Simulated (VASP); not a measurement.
**GaN: single point with PBEsol+D3(BJ)**

GaN, a slab with vacuum:

```xyz
2
Lattice="3.2096 0.0000 0.0000 -1.6048 2.7796 0.0000 0.0000 0.0000 21.5600" Properties=species:S:1:pos:R:3 pbc="T T T"
Ga    0.0000    1.8530   13.9531
N     0.0000    0.0000   13.9797
```

```
Program                : VASP 6.6.1
Task                   : single point
Functional             : PBEsol
Dispersion             : D3(BJ)
Potentials or basis    : VASP PAW PBE potentials, release 64 (Ga_d, N)
Cutoff                 : 520 eV
k mesh                 : 12 × 12 × 1
Occupations            : gaussian, width 0.04 eV
Spin                   : no spin polarisation
Dipole correction      : yes
Further INCAR settings : ALGO = Normal; EDIFF = 1e-06; NBANDS = 16; NELMDL = -8
```

```yaml
Largest_force: 0.104 eV/Å
Band_gap_on_the_k_mesh: 2.18 eV (least direct gap 2.50 eV)
Dispersion_energy_per_atom: -0.064 eV
```

Forces on the atoms (eV/Å):
```
Ga   0.000  0.000  0.104
N    0.000  0.000 -0.104
```

Levels at points of the mesh, in eV from the valence-band top:
```tsv
k point	band 6	band 7	band 8	band 9	band 10	band 11	band 12	band 13
(0.00, 0.00, 0.00)	-12.41	-2.61	-0.32	-0.32	2.18	4.92	5.24	5.69
(0.50, 0.00, 0.00)	-11.23	-6.15	-2.12	-0.34	4.72	5.20	8.30	9.35
```

Run time: 2.3 min on 1 thread of Intel Xeon 8481C, with other jobs on the host, peak memory 0.3 GiB.

Caveat: the PAW data sets were made with another functional, which shifts forces and pressure a little.
